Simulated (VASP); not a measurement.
Wanted: the native input for a VASP 6.6.1 run.

```yaml
Task: electric field gradients
Functional: PBE
Potentials_or_basis: VASP PAW PBE potentials, release 64 (Ti_sv)
Cutoff: 520 eV
k_mesh: 15 × 15 × 15
Occupations: fermi-dirac, width 0.05 eV
Spin: no spin polarisation
Dipole_correction: no
Further_INCAR_settings: ALGO = Normal; EDIFF = 1e-08; NBANDS = 12
```

The structure of Ti lies in POSCAR:

```
Ti
1.0
    2.6622834320      0.0000000000      0.0000000000
    0.0000000000      2.6622834320      0.0000000000
    0.0000000000      0.0000000000      2.6622834320
Ti
1
Direct
    0.0000000000      0.0000000000      0.0000000000
```

This cell differs from its parent crystal: volume scaled by 1.025.

These files were run (other wordings do the same):

INCAR

```
SYSTEM = Ti
PREC = Accurate
ENCUT = 520
EDIFF = 1E-8
ISMEAR = -1
SIGMA = 0.05
LREAL = .False.
LASPH = .True.
NELM = 100
ALGO = Normal
ISIF = 2
LWAVE = .False.
LCHARG = .False.
GGA = PE
LEFG = .True.
NBANDS = 12
```

KPOINTS

```
Automatic mesh
0
Gamma
  15 15 15
  0 0 0
```

Potentials or basis: VASP PAW PBE potentials, release 64 (Ti_sv).

Command:

```sh
$ cat potpaw_PBE.64/Ti_sv/POTCAR > POTCAR
$ mpirun -np 1 vasp_std > vasp.out
```

It gave:

- Pressure: -1.9 GPa
- Band gap on the k mesh: zero (band 6 reaches 7.91 eV, above the bottom of band 7 at 6.05 eV)

Caveat: without QUAD_EFG the Cq values of the log hold for a quadrupole moment of 1 mb, not for the nuclei.

Wall time 10 s on 1 thread of Intel(R) Xeon(R) 6975P-C (Granite Rapids) (shared host), peak memory 0.13 GiB.
